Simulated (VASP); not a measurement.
CrSiS:

```
CELL_PARAMETERS angstrom
2.18497 1.26149 3.76016
-2.18497 1.26149 3.76016
0.00000 -2.52299 3.76016
ATOMIC_POSITIONS crystal
Cr 0.74023 0.74023 0.74023
Si 0.10036 0.10036 0.10036
S 0.49337 0.49337 0.49337
```

The cell was generated, and may not be a known phase.

* Program: VASP 6.6.1
* Task: relaxation of cell and atoms
* Functional: PBE
* Potentials or basis: VASP PAW PBE potentials, release 64 (Cr_pv, Si, S)
* Cutoff: 600 eV
* k mesh: 4 × 4 × 4
* Occupations: gaussian, width 0.15 eV
* Spin: collinear spin, ferromagnetic start
* Starting moments: [3.0, 0.0, 0.0] μB

At the start: pressure -6.4 GPa; volume 20.73 Å³/atom.

Problem. Where does the relaxation end?

Solution. Over 18 steps the energy falls by 429.2 meV/atom and the volume is 14.97 Å³/atom (-27.8 %); space group R3m (No. 160, to 0.1 Å) before and after; moment 1.86 μB per cell.

The path:
```
step  energy change (eV)  largest force (eV/Å)  pressure (GPa)  volume (Å³)
   1              0.0000                0.4024           -6.45        62.19
   2             -0.2537                0.5366           -2.66        54.97
   3             -0.3149                0.8407            8.76        46.22
   4             -0.3474                0.7146            0.53        50.59
   5             -0.3550                0.7757            4.22        48.36
   6             -0.4702                0.8105            6.97        46.25
   7             -0.5124                1.3127           10.28        44.48
   8             -0.7297                1.8758            5.02        45.56
   9             -0.8215                2.6115           -0.64        47.11
  10             -1.0132                1.7373           -4.46        48.03
  11             -1.1087                0.7616           -7.10        49.14
  12             -1.2458                0.3149           -3.69        46.47
  13             -1.2807                0.1134            0.08        44.61
  14             -1.2807                0.1244            0.27        44.52
  15             -1.2828                0.1302            0.20        44.60
  16             -1.2844                0.1615            0.00        44.75
  17             -1.2862                0.1202           -0.05        44.81
  18             -1.2875                0.0725           -0.06        44.91
```

Final structure:
```
Cr Si S
1.0
     2.14882    1.24062    2.80772
    -2.14882    1.24062    2.80772
     0.00000   -2.48124    2.80772
Cr Si S
1 1 1
Direct
  0.77438 0.77438 0.77438
  0.06898 0.06898 0.06898
  0.49061 0.49061 0.49061
```

Caveat: the k points lie up to 0.46 Å⁻¹ apart in the final cell; the volume moved by over 15 % at a fixed basis, so the end points are rough; a cell with one magnetic atom can't hold antiferromagnetic order, which such compounds often take; the relaxation stopped at a loose force limit of 0.08 eV/Å, so its end isn't a converged minimum.

Cost: the PBE cell relaxation behind this (3 atoms in its input) took 15 min of wall time on one MPI rank of virtual AMD Turin. The command was `mpirun -np 1 vasp_std > vasp.out`. The host was shared, so the time is rough.
